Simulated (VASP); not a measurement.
Wanted: the native input for a VASP 6.6.1 run.

```yaml
Task: single point
Functional: PBE
Potentials_or_basis: VASP PAW PBE potentials, release 64 (Co, Pt, O)
Cutoff: 520 eV
k_mesh: 12 × 12 × 2
Occupations: gaussian, width 0.1 eV
Spin: no spin polarisation
Dipole_correction: no
Further_INCAR_settings: ALGO = Fast; EDIFF = 1e-06; NBANDS = 58
```

The structure of CoPtO2 lies in POSCAR:

```
CoPtO2
1.0
    2.8547899568      0.0000000000      0.0000000000
   -1.4273949784      2.4723206250      0.0000000000
    1.4306603205      0.0000000000     17.8832540069
Co Pt O
3 3 6
Direct
    0.6666666667      0.3333333333      0.8333333333
    0.3333333333      0.6666666667      0.1666666667
    0.0000000000      0.0000000000      0.5000000000
    0.0000000000      0.0000000000      0.0000000000
    0.6666666667      0.3333333333      0.3333333333
    0.3333333333      0.6666666667      0.6666666667
   -0.0185362426     -0.0002971305      0.8877746134
    0.3518695759      0.6669637971      0.7788920533
    0.6481304241      0.3330362029      0.2211079467
    0.0185362426      0.0002971305      0.1122253866
    0.3147970907      0.6663695362      0.5544412801
    0.6852029093      0.3336304638      0.4455587199
```

This cell differs from its parent crystal: shear of c along a, cell held: +8.0 %, then relaxed in part.

The input as run:

INCAR

```
PREC = Accurate ; ENCUT = 520
EDIFF = 1E-6 ; ISMEAR = 0
SIGMA = 0.1 ; LREAL = False
LASPH = True ; NELM = 80
ALGO = Fast ; ISIF = 2
LWAVE = False ; LCHARG = False
GGA = PE ; NBANDS = 58
```

KPOINTS

```
regular mesh
0
Gamma
  12 12 2
```

Potentials or basis: VASP PAW PBE potentials, release 64 (Co, Pt, O).

Run with:

```sh
$ cat potpaw_PBE.64/Co/POTCAR potpaw_PBE.64/Pt/POTCAR potpaw_PBE.64/O/POTCAR > POTCAR
$ mpirun -np 1 vasp_std > vasp.out
```

It gave:

```
Pressure               : 0.0 GPa
Largest force          : 0.016 eV/Å
Band gap on the k mesh : zero (an odd number of electrons rules out a gap without spin polarisation)
```

Caveat: the cell differs from its parent crystal (shear of c along a, cell held: +8.0 %, then relaxed in part); spin-orbit coupling is left out, which moves the levels of the heavy elements; an odd number of electrons without spin polarisation forces a metal; a magnetic or distorted state may lie lower; the run has no spin polarisation; semilocal functionals often make such compounds metallic where correlation or magnetic order opens a gap, which also shifts bond lengths.

Run time: 34 min on 1 thread of Oxide Virtual Turin-like Processor (shared host), peak memory 0.86 GiB.
